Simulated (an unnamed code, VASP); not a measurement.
One calculation of GaP, two programs

The input INCAR:

```
PREC = Accurate
ENCUT = 400
EDIFF = 1E-8
ISMEAR = -1
SIGMA = 0.08
LREAL = F
LASPH = T
NELM = 120
ALGO = Normal
ISIF = 2
LWAVE = F
LCHARG = F
GGA = PS
LEFG = T
NBANDS = 16
GGA_COMPAT = F
```

Contents of KPOINTS:

```
regular mesh
0
Gamma
  12 12 12
```

The input POSCAR:

```
GaP
1.0
    0.0545050000      2.7525025000      2.7525025000
    2.7525025000      0.0545050000      2.7525025000
    2.7525025000      2.7525025000      0.0545050000
Ga P
1 1
Direct
    0.0000000000      0.0000000000      0.0000000000
    0.7500000000      0.7500000000      0.7500000000
```

Input for the unnamed code:

```yaml
crystal:
  lattice:
    - [0.054505, 2.7525025, 2.7525025]
    - [2.7525025, 0.054505, 2.7525025]
    - [2.7525025, 2.7525025, 0.054505]
  atoms:
    - { symbol: Ga, position: [0.0, 0.0, 0.0] }
    - { symbol: P, position: [0.75, 0.75, 0.75] }
kpoints:
  mp_grid: { grid: [12, 12, 12] }
scf:
  occupations: { method: fermi_dirac, width: 0.08 }
hamiltonian:
  xc: pbesol
  pseudopotentials: { kind: all_electron, datasets: crystal }
output:
  forces: true
  stress: true
  eigenvalues: true
  efg: { contact_densities: true }
```

Change from the starting cell: equal xy, yz and zx shear strains of +2 %, crystal datasets.

Alike in both runs: task electric field gradients; functional PBEsol; k mesh 12 × 12 × 12; occupations fermi-dirac, width 0.08 eV; no spin polarisation.

|  | VASP | unnamed code |
| --- | --- | --- |
| version | VASP 6.6.1 | unnamed code |
| potentials or method | VASP PAW PBE potentials, release 64 (Ga_d, P), cutoff 400 eV | all-electron PAW with datasets made for the crystal, scalar-relativistic |

```csv
,VASP,unnamed code,unnamed code less VASP
rms of the force components (eV/Å),0.129,0.132,+0.0021
size of Vzz on the site where it differs most (V/Å²),7.5,7.2,-0.25
```

VASP's potentials were made for PBE, not for PBEsol. Atom by atom the forces differ by 0.002 eV/Å (rms over components). The unnamed code ran all-electron here, and VASP with PAW potentials.

How long it took:

|  | unnamed code | VASP |
| --- | --- | --- |
| wall time | 30 s | not given |
| run on | 1 thread | 1 core |
| processor | Arm Neoverse V1 | Intel Xeon Platinum 8559C (Emerald Rapids) |
| launch command | `dft run input.yaml --threads 1 --pin off --max-ram 3072MiB --backend cpu --events-out ev --progress --plain --runs-dir out` | `mpirun -np 1 vasp_std > vasp.out` |

Each time is that of a single run on a shared host, so it is rough. A run may also have computed things that aren't shown. The unnamed code was a development build. These times show the scale of the cost.
